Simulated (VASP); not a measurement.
# HfPtS4 (an interface model) in VASP: single point with PBE+D3(BJ)

Aim: the single point of HfPtS4 (an interface model) with PBE+D3(BJ).

Everything below comes from runs of VASP 6.6.1. Logs are shortened: lines on timing, memory, paths and dates and some standing lists are left out, and cuts for length are marked.

## 1. The cell of the first run

The cell holds layers of an interface, 6 atoms: a = 3.580 Å, b = 3.580 Å, c = 23.540 Å, α = 90.00°, β = 90.00°, γ = 120.00°.

## 2. Single point, PBE+D3(BJ)

INCAR

```
  ALGO = Normal
  DIPOL = 0.5 0.5 0.504
  EDIFF = 1E-6
  ENCUT = 400
  GGA = PE
  GGA_COMPAT = False
  IDIPOL = 3
  ISIF = 2
  ISMEAR = 0
  IVDW = 12
  LASPH = True
  LCHARG = True
  LDIPOL = True
  LELF = True
  LREAL = False
  LVACPOTAV = True
  LVHAR = True
  LWAVE = False
  NBANDS = 31
  NELM = 120
  NELMDL = -8
  PREC = Accurate
  SIGMA = 0.04
```

KPOINTS

```
k-points
0
Gamma
  12 12 1
```

POSCAR

```
HfPtS4
1.0
    3.5796551128      0.0000000000      0.0000000000
   -1.7898275564      3.1000722645      0.0000000000
    0.0000000000      0.0000000000     23.5400000000
S Hf Pt
4 1 1
Direct
    0.3333333333      0.6666666667      0.3117439641
    0.6666666667      0.3333333333      0.4367367167
    0.6666666667      0.3333333333      0.5829296965
    0.3333333333      0.6666666667      0.6864357343
    0.0000000000      0.0000000000      0.3743357121
    0.0000000000      0.0000000000      0.6345811330
```

Potentials or basis: VASP PAW PBE potentials, release 64 (S, Hf_pv, Pt).

Started as:

```
$ cat potpaw_PBE.64/S/POTCAR potpaw_PBE.64/Hf_pv/POTCAR potpaw_PBE.64/Pt/POTCAR > POTCAR
$ mpirun -np 1 vasp_std > vasp.out
```

OUTCAR:

```text
EDIFF = 1E-6
   ENCUT = 400
   GGA = PE
   ISIF = 2
   ISMEAR = 0
   IVDW = 12
   LASPH = True
   LREAL = False
   NELM = 120
   NELMDL = -8
   PREC = Accurate
 IVDW          = 12

 ion  position               nearest neighbor table
   1  0.333  0.667  0.312-   5 2.54   5 2.54   5 2.54
   2  0.667  0.333  0.437-   5 2.54   5 2.54   5 2.54
   3  0.667  0.333  0.583-   6 2.40   6 2.40   6 2.40
   4  0.333  0.667  0.686-   6 2.40   6 2.40   6 2.40
   5  0.000  0.000  0.374-   2 2.54   2 2.54   2 2.54   1 2.54   1 2.54   1 2.54
   6  0.000  0.000  0.635-   3 2.40   3 2.40   3 2.40   4 2.40   4 2.40   4 2.40

  LATTYP: Found a hexagonal cell.
 ALAT       =     3.5796551128
 C/A-ratio  =     6.5760525129

  Lattice vectors:

 A1 = (   3.5796551128,   0.0000000000,   0.0000000000)
 A2 = (  -1.7898275564,   3.1000722645,   0.0000000000)
 A3 = (   0.0000000000,   0.0000000000,  23.5400000000)

Analysis of symmetry for initial positions (statically):
=====================================================================
 Subroutine PRICEL returns:
 Original cell was already a primitive cell.

 Routine SETGRP: Setting up the symmetry group for a
 hexagonal supercell.

 Subroutine GETGRP returns: Found  6 space group operations
 (whereof  6 operations were pure point group operations)
 out of a pool of 24 trial point group operations.

The static configuration has the point symmetry C_3v.

Analysis of symmetry for dynamics (positions and initial velocities):
=====================================================================
 Subroutine PRICEL returns:
 Original cell was already a primitive cell.

 Routine SETGRP: Setting up the symmetry group for a
 hexagonal supercell.

 Subroutine GETGRP returns: Found  6 space group operations
 (whereof  6 operations were pure point group operations)
 out of a pool of 24 trial point group operations.

The dynamic configuration has the point symmetry C_3v.

 Subroutine INISYM returns: Found  6 space group operations
 (whereof  6 operations are pure point group operations),
 and found     1 'primitive' translations

----------------------------------------------------------------------------------------

                                     Primitive cell

  volume of cell :     261.2278

  direct lattice vectors                    reciprocal lattice vectors
     3.579655113  0.000000000  0.000000000     0.279356521  0.161286563  0.000000000
    -1.789827556  3.100072265  0.000000000     0.000000000  0.322573126  0.000000000
     0.000000000  0.000000000 23.540000000     0.000000000  0.000000000  0.042480884

  length of vectors
     3.579655113  3.579655113 23.540000000     0.322573126  0.322573126  0.042480884

  position of ions in fractional coordinates (direct lattice)
     0.333333333  0.666666667  0.311743964
     0.666666667  0.333333333  0.436736717
     0.666666667  0.333333333  0.582929697
     0.333333333  0.666666667  0.686435734
     0.000000000  0.000000000  0.374335712
     0.000000000  0.000000000  0.634581133

  ion indices of the primitive-cell ions
   primitive index   ion index
                 1           1
                 2           2
                 3           3
                 4           4
                 5           5
                 6           6

----------------------------------------------------------------------------------------

 KPOINTS: k-points

Automatic generation of k-mesh.
 Grid dimensions read from file:
 generate k-points for:   12   12    1

 Generating k-lattice:

  Cartesian coordinates                     Fractional coordinates (reciprocal lattice)
     0.023279710  0.013440547  0.000000000     0.083333333  0.000000000  0.000000000
     0.000000000  0.026881094  0.000000000     0.000000000  0.083333333  0.000000000
     0.000000000  0.000000000  0.042480884     0.000000000  0.000000000  1.000000000

  Length of vectors
     0.026881094  0.026881094  0.042480884

  Shift w.r.t. Gamma in fractional coordinates (k-lattice)
     0.000000000  0.000000000  0.000000000

 Subroutine IBZKPT returns following result:
 ===========================================

 Found     19 irreducible k-points:

 Following reciprocal coordinates:
            Coordinates               Weight
  0.000000  0.000000  0.000000      1.000000
  0.083333  0.000000  0.000000      6.000000
  0.166667  0.000000  0.000000      6.000000
  0.250000  0.000000  0.000000      6.000000
  0.333333  0.000000  0.000000      6.000000
  0.416667  0.000000  0.000000      6.000000
[... 11 lines left out ...]
  0.333333  0.250000  0.000000     12.000000
  0.333333  0.333333  0.000000      2.000000
   k-points           NKPTS =     19   k-points in BZ     NKDIM =     19   number of bands    NBANDS=     31
   number of dos      NEDOS =    301   number of ions     NIONS =      6
   total plane-waves  NPLWV =  92160
   dimension x,y,z NGX =    24 NGY =   24 NGZ =  160
   dimension x,y,z NGXF=    48 NGYF=   48 NGZF=  320
   ions per type =               4   1   1
   NGX,Y,Z   is equivalent  to a cutoff of  11.15, 11.15, 11.30 a.u.
   NGXF,Y,Z  is equivalent  to a cutoff of  22.29, 22.29, 22.60 a.u.
 SYSTEM =  unknown system
   PREC   = accura    normal or accurate (medium, high low for compatibility)
   ISTART =      0    job   : 0-new  1-cont  2-samecut
   ICHARG =      2    charge: 1-file 2-atom 10-const
   ISPIN  =      1    spin polarized calculation?
   LNONCOLLINEAR =      F non collinear calculations
   LSORBIT =      F    spin-orbit coupling
   LASPH  =      T    aspherical Exc in radial PAW
   ENCUT  =  400.0 eV  29.40 Ry    5.42 a.u.   5.84  5.84 38.39*2*pi/ulx,y,z
   NELM   =    120;   NELMIN=  2; NELMDL= -8     # of ELM steps
   EDIFF  = 0.1E-05   stopping-criterion for ELM
   LREAL  =      F    real-space projection
   EDIFFG = 0.1E-04   stopping-criterion for IOM
   NSW    =      0    number of steps for IOM
   IBRION =     -1    ionic relax: 0-MD 1-quasi-New 2-CG
   NFREE  =      0    steps in history (QN), initial steepest desc. (CG)
   ISIF   =      2    stress and relaxation
   ISYM   =      2    0-nonsym 1-usesym 2-fastsym
   POTIM  = 0.5000    time-step for ionic-motion
   TEBEG  =    0.0;   TEEND  =   0.0 temperature during run
   PSTRESS=    0.0 pullay stress
   NELECT =      44.0000    total number of electrons
   NUPDOWN=      -1.0000    fix difference up-down
   EMIN   =  10.00;   EMAX   =-10.00  energy-range for DOS
   EFERMI =   0.00;   METHOD = LEGACY
   ISMEAR =     0;   SIGMA  =   0.04  broadening in eV -4-tet -1-fermi 0-gaus
   EFERMI_NEDOS =   21; number of points for ismear=-14 and -15
   IALGO  =     38    algorithm
   IMIX   =      4    mixing-type and parameters
     AMIX     =   0.40;   BMIX     =  1.00
     AMIX_MAG =   1.60;   BMIX_MAG =  1.00
  volume/ion in A,a.u.               =      43.54       293.81
  Fermi-wavevector in a.u.,A,eV,Ry     =   0.904106  1.708512 11.121500  0.817407
  Thomas-Fermi vector in A             =   2.027512
   LORBIT       =      0    0 simple, 1 ext, 2 COOP (PROOUT), +10 PAW based schemes
   GGA     = PE    functional components
   LHFCALC =     F    Hartree Fock is set to
   AEXX    =    0.0000 exact exchange contribution
   IVDW    =    12    specifies the selected vdW correction
   LEPSILON=     F    determine dielectric tensor
   LRPA    =     F    only Hartree local field effects (RPA)
 non-spin polarized calculation
 Gauss-broadening in eV      SIGMA  =   0.04
  energy-cutoff  :      400.00
  volume of cell :      261.23
 maximum number of plane-waves:      4774
 NGX is ok and might be reduce to    24
   NGX = 11   NGY = 11   NGZ = 77

 dipolmoment           0.000000      0.000000      0.000039 electrons x Angstroem

 number of electron      44.0000002 magnetization

 dipolmoment           0.000000      0.000000     -0.009786 electrons x Angstroem

 Free energy of the ion-electron system (eV)
  ---------------------------------------------------
  ext. energy  EPLUGINS =         0.00000000
  ---------------------------------------------------
  free energy    TOTEN  =       -38.32359853 eV

  energy without entropy =      -38.32359853  energy(sigma->0) =      -38.32359853

 E-fermi :  -1.0120     XC(G=0):  -5.2493

 val. band max:       -1.2067041051   @ k =   0.0000   0.0000   0.0000
 cond. band min:      -0.1026932339   @ k =   0.5000   0.0000   0.0000
 fundamental gap:      1.1040108712
 Fermi energy:        -1.0119914960

 k-point     1 :       0.0000    0.0000    0.0000
  band No.  band energies     occupation
      1     -31.8340      2.00000
      2     -31.7168      2.00000
      3     -31.7168      2.00000
      4     -15.4160      2.00000
      5     -14.1832      2.00000
      6     -13.1781      2.00000
[... 23 lines left out ...]
     30       4.4576      0.00000
     31       4.4576      0.00000

 k-point     2 :       0.0833    0.0000    0.0000
  band No.  band energies     occupation
      1     -31.8311      2.00000
      2     -31.7320      2.00000
      3     -31.7202      2.00000
      4     -15.3311      2.00000
      5     -14.0993      2.00000
      6     -13.1990      2.00000
[... 23 lines left out ...]
     30       4.4209      0.00000
     31       4.5679      0.00000

 k-point     3 :       0.1667    0.0000    0.0000
  band No.  band energies     occupation
      1     -31.8230      2.00000
      2     -31.7730      2.00000
      3     -31.7295      2.00000
      4     -15.0868      2.00000
      5     -13.8638      2.00000
      6     -13.2565      2.00000
[... 533 lines left out ...]
     30       5.4250      0.00000
     31       6.5572      0.00000

 k-point    19 :       0.3333    0.3333    0.0000
  band No.  band energies     occupation
      1     -31.8699      2.00000
      2     -31.8695      2.00000
      3     -31.7842      2.00000
      4     -13.5479      2.00000
      5     -13.5124      2.00000
      6     -12.6905      2.00000
[... 23 lines left out ...]
     30       5.4179      0.00000
     31       6.6651      0.00000

------------------------ aborting loop because EDIFF is reached ----------------------------------------

 Edisp (eV)   -1.73673

 E8    (eV) :    -0.7432

  FORCE on cell =-STRESS in cart. coord.  units (eV):
  Direction    XX          YY          ZZ          XY          YZ          ZX
  --------------------------------------------------------------------------------------
  -------------------------------------------------------------------------------------
  Total      -0.59515    -0.59515    -0.36605     0.00000     0.00000     0.00000
  in kB      -3.65020    -3.65020    -2.24508     0.00000     0.00000     0.00000
  external pressure =       -3.18 kB  Pullay stress =        0.00 kB

 VOLUME and BASIS-vectors are now :
 -----------------------------------------------------------------------------
  energy-cutoff  :      400.00
  volume of cell :      261.23
      direct lattice vectors                 reciprocal lattice vectors
     3.579655113  0.000000000  0.000000000     0.279356521  0.161286563  0.000000000
    -1.789827556  3.100072265  0.000000000     0.000000000  0.322573126  0.000000000
     0.000000000  0.000000000 23.540000000     0.000000000  0.000000000  0.042480884

 POSITION                                       TOTAL-FORCE (eV/Angst)
 -----------------------------------------------------------------------------------
     -0.00000      2.06671      7.33845         0.000000      0.000000      0.065475
      1.78983      1.03336     10.28078        -0.000000      0.000000     -0.063374
      1.78983      1.03336     13.72217        -0.000000      0.000000      0.037152
     -0.00000      2.06671     16.15870         0.000000      0.000000     -0.038671
      0.00000      0.00000      8.81186         0.000000      0.000000      0.000863
      0.00000      0.00000     14.93804         0.000000      0.000000     -0.001444
 -----------------------------------------------------------------------------------
    total drift:                               -0.000000      0.000000     -0.000820

  FREE ENERGIE OF THE ION-ELECTRON SYSTEM (eV)
  ---------------------------------------------------
  free  energy   TOTEN  =       -40.0603308365 eV

  energy  without entropy=      -40.0603308365  energy(sigma->0) =      -40.06033084

 vacuum level on the upper side and lower side of the slab         4.926         5.087
```

It took 5.1 min on 1 thread of Intel Xeon (Emerald Rapids), shared host; peak memory 0.35 GiB.

What came out:

```yaml
Free_energy: -40.0603 eV
Largest_force: 0.065 eV/Å
Band_gap_on_the_k_mesh: 1.10 eV (least direct gap 1.68 eV)
Dispersion_energy_per_atom: -0.289 eV
```

Forces in eV/Å, atoms in the order of the input:
```
S    0.000  0.000  0.065
S    0.000  0.000 -0.063
S    0.000  0.000  0.037
S    0.000  0.000 -0.039
Hf   0.000  0.000  0.001
Pt   0.000  0.000 -0.001
```

Caveat: spin-orbit coupling is left out, which moves the levels of the heavy elements.
